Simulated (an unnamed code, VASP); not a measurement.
## CuO2: VASP beside the unnamed code

POSCAR

```
CuO2
1.0
    0.0000000000      2.4267396455      2.4267396455
    2.4267396455      0.0000000000      2.4267396455
    4.8534792910      4.8534792910      0.0000000000
Cu O
2 4
Direct
    1.0000000000      0.0000000000      0.0000000000
    1.0000000000      0.0000000000      0.5000000000
    0.2500000000      0.2500000000      0.1250000000
    0.7500000000      0.7500000000      0.3750000000
    0.2500000000      0.2500000000      0.6250000000
    0.7500000000      0.7500000000      0.8750000000
```

INCAR.step1

```
SYSTEM = CuO2
  PREC = Accurate
  ENCUT = 520
  ISMEAR = 0
  SIGMA = 0.1
  LREAL = .FALSE.
  LASPH = .TRUE.
  NELM = 150
  ISPIN = 2
  MAGMOM = 1 -1 0 0 0 0
  LMAXMIX = 4
  LDAU = .TRUE.
  LDAUTYPE = 2
  LDAUL = 2 -1
  LDAUU = 4 0
  LDAUJ = 0 0
  NBANDS = 36
  GGA = PE
  ALGO = Normal
  EDIFF = 1E-4
  LWAVE = .TRUE.
  LCHARG = .FALSE.
  KPAR = 4
```

The input INCAR.step2:

```
SYSTEM = CuO2
  PREC = Accurate
  ENCUT = 520
  EDIFF = 1E-7
  ISMEAR = 0
  SIGMA = 0.1
  LREAL = .FALSE.
  LASPH = .TRUE.
  NELM = 150
  ALGO = Normal
  ISIF = 2
  LWAVE = .FALSE.
  LCHARG = .TRUE.
  ISPIN = 2
  MAGMOM = 1 -1 0 0 0 0
  LORBIT = 11
  LMAXMIX = 4
  LDAU = .TRUE.
  LDAUTYPE = 2
  LDAUL = 2 -1
  LDAUU = 4 0
  LDAUJ = 0 0
  LDAUPRINT = 1
  METAGGA = R2SCAN
  LMIXTAU = .TRUE.
  LVHAR = .TRUE.
  NBANDS = 36
  ISTART = 1
  KPAR = 4
```

The input KPOINTS:

```
regular mesh
0
G
  14 14 7
  0 0 0
```

Input for the unnamed code:

```yaml
crystal:
  lattice:
    - [0.0, 2.4267396455, 2.4267396455]
    - [2.4267396455, 0.0, 2.4267396455]
    - [4.853479291, 4.853479291, 0.0]
  atoms:
    - { symbol: Cu, position: [1.0, 0.0, 0.0], spin: 1.0 }
    - { symbol: O, position: [0.25, 0.25, 0.125] }
    - { symbol: O, position: [0.75, 0.75, 0.375] }
    - { symbol: Cu, position: [1.0, 0.0, 0.5], spin: -1.0 }
    - { symbol: O, position: [0.25, 0.25, 0.625] }
    - { symbol: O, position: [0.75, 0.75, 0.875] }
basis:
  ecutwfc: 500
kpoints:
  mp_grid: { grid: [14, 14, 7] }
hamiltonian:
  xc: r2scan
  hubbard: { sites: [{ species: Cu, l: d, u_eff: 4.0 }] }
scf:
  occupations: { method: gaussian, width: 0.1 }
output:
  forces: true
  stress: true
  eigenvalues: true
  populations: true
magnetization:
  spin_polarized: true
```

Alike in both runs: task single point; functional r2SCAN; k mesh 14 × 14 × 7; occupations gaussian, width 0.1 eV; collinear spin; Hubbard terms Cu d U = 4.0 eV.

|  | VASP | unnamed code |
| --- | --- | --- |
| version | VASP 6.6.1 | unnamed code |
| potentials or method | VASP PAW PBE potentials, release 64 (Cu, O) | scalar-relativistic, plane waves, PAW |
| plane-wave cutoff (eV) | 520 | 500 |
| valence electrons in the cell | 46 | 62 |

The unnamed code gave:

| Item | Value |
| --- | --- |
| gap on the k mesh at the Fermi level (eV) | none |
| pressure (GPa) | -4.3 |
| net moment per atom (μB) | 0.00 |
| size of the moment on the site where the two differ most (μB) | 0.75 |

**Question.** Estimate VASP's values.

**Answer.** gap on the k mesh at the Fermi level (eV): none; pressure (GPa): -7.2; net moment per atom (μB): 0.00; size of the moment on the site where the two differ most (μB): 0.66.

VASP's potentials were made for PBE, not for r2SCAN. Site moments also hang on the region over which each program counts them. The programs project onto different local orbitals, so the same U acts differently, and such runs can settle in different states. A gap of «none» marks a metal or a gap that the smearing closes. VASP's potentials hold 46 valence electrons a cell and the unnamed code's 62, so a difference there can come from the potentials and not from the codes. The unnamed code's warnings: filled band counts differ across k points, look outside group, minimisation memory short, stability check not made.

Time and hardware:

- unnamed code: 76 s of wall time on 1 thread of an Intel Xeon Platinum 8559C (Emerald Rapids), started by `dft run input.yaml --threads 1 --pin off --max-ram 2560MiB --backend cpu --events-out ev --progress --plain --runs-dir out`.

Each run was timed once on a host shared with other jobs, which can slow it. A run may also have computed things that aren't shown. The unnamed code was a development build. These times show the scale of the cost.
